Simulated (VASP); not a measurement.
Input of a VASP 6.6.1 run:

The input INCAR:

```
PREC = Accurate ; ENCUT = 520
EDIFF = 1E-7 ; ISMEAR = 0
SIGMA = 0.05 ; LREAL = F
LASPH = T ; NELM = 150
ALGO = Normal ; ISIF = 2
LWAVE = F ; LCHARG = T
ISPIN = 2 ; MAGMOM = 6 6 0 0 0 0
LORBIT = 11 ; NUPDOWN = 12.0
LMAXMIX = 4 ; LDAU = T
LDAUTYPE = 2 ; LDAUL = 2 -1
LDAUU = 5.9 0 ; LDAUJ = 0 0
LDAUPRINT = 1 ; GGA = PE
LELF = T ; LVHAR = T
NBANDS = 38
```

File KPOINTS:

```
regular mesh
0
Gamma
  5 5 8
```

File POSCAR:

```
MnO2
1.0
    4.4000000000      0.0000000000      0.0000000000
    0.0000000000      4.4000000000      0.0000000000
    0.0000000000      0.0000000000      2.8700000000
Mn O
2 4
Direct
    0.0000000000      0.0000000000      0.0000000000
    0.5000000000      0.5000000000      0.5000000000
    0.3030000000      0.3030000000      0.0000000000
    0.1970000000      0.8030000000      0.5000000000
    0.6970000000      0.6970000000      0.0000000000
    0.8030000000      0.1970000000      0.5000000000
```

Potentials or basis: VASP PAW PBE potentials, release 64 (Mn_pv, O).

Command:

```sh
$ cat potpaw_PBE.64/Mn_pv/POTCAR potpaw_PBE.64/O/POTCAR > POTCAR
$ mpirun -np 1 vasp_std > vasp.out
```

**Question.** Predict the pressure.

**Answer.** 81.0 GPa.

**Question.** Predict the largest force.

**Answer.** 2.580 eV/Å.

Forces on the atoms (eV/Å):
```
Mn   0.000  0.000  0.000
Mn   0.000  0.000  0.000
O   -1.824 -1.824  0.000
O    1.824 -1.824  0.000
O    1.824  1.824  0.000
O   -1.824  1.824  0.000
```

Caveat: the stress differs along the axes, from 70 to 102 GPa; the total moment is fixed, so each spin has its own Fermi level and the state may be an excited one; the run started ferromagnetic, and an antiferromagnetic order may lie lower in energy; forces of over 1 eV/Å act on the atoms, so gaps and moduli don't describe the material at rest. The state reached can hang on the start; a lower one may exist.

The PBE+U single point behind this (6 atoms in its input) took 98 s on one MPI rank of AMD EPYC 9R45 (Zen 5). The host was shared with other jobs, which can slow a run.
